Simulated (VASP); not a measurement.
A run of VASP 6.6.1 is set up as follows.

File INCAR:

```
  PREC = Accurate
  ENCUT = 520
  EDIFF = 1E-7
  ISMEAR = 0
  SIGMA = 0.1
  LREAL = False
  LASPH = True
  NELM = 80
  ALGO = Normal
  ISIF = 2
  LWAVE = False
  LCHARG = False
  GGA = PS
  NBANDS = 26
```

Contents of KPOINTS:

```
Automatic mesh
0
Gamma
  10 10 8
```

The input POSCAR:

```
CoSi2
1.0
    2.6462930137      2.6462930137      0.0000000000
   -2.6462930137      2.6462930137      0.0000000000
    0.0000000000      0.0000000000      5.3921955512
Co Si
2 4
Direct
    0.0000000000      0.0000000000      0.0000000000
    0.5000000000      0.5000000000      0.5000000000
    0.0000000000      0.5000000000      0.7500000000
    0.5000000000      0.0000000000      0.7500000000
    0.5000000000      0.0000000000      0.2500000000
    0.0000000000      0.5000000000      0.2500000000
```

Potentials or basis: VASP PAW PBE potentials, release 64 (Co, Si).

Launch:

```sh
$ cat potpaw_PBE.64/Co/POTCAR potpaw_PBE.64/Si/POTCAR > POTCAR
$ mpirun -np 1 vasp_std > vasp.out
```

Problem. What does it give for the band gap on the k mesh?

Solution. Zero (bands 17 and 18 overlap by 3.23 eV).

Problem. What does it give for the pressure?

Solution. -1.3 GPa.

Stress tensor (GPa, compression positive):
```
-0.70  0.00  0.00
 0.00 -0.70  0.00
 0.00  0.00 -2.44
```

Caveat: the cell differs from its parent crystal (uniaxial strain along c: +1.5 %); the PAW data sets were made with another functional, which shifts forces and pressure a little; the run has no spin polarisation. Spin polarisation is off, so any magnetic state and its effect on volume and gap are missing.

Run time: the PBEsol single point behind this (6 atoms in its input) needed 1.9 min of wall time on one MPI rank of AMD EPYC 9R45 (Zen 5). The host was shared with other jobs.
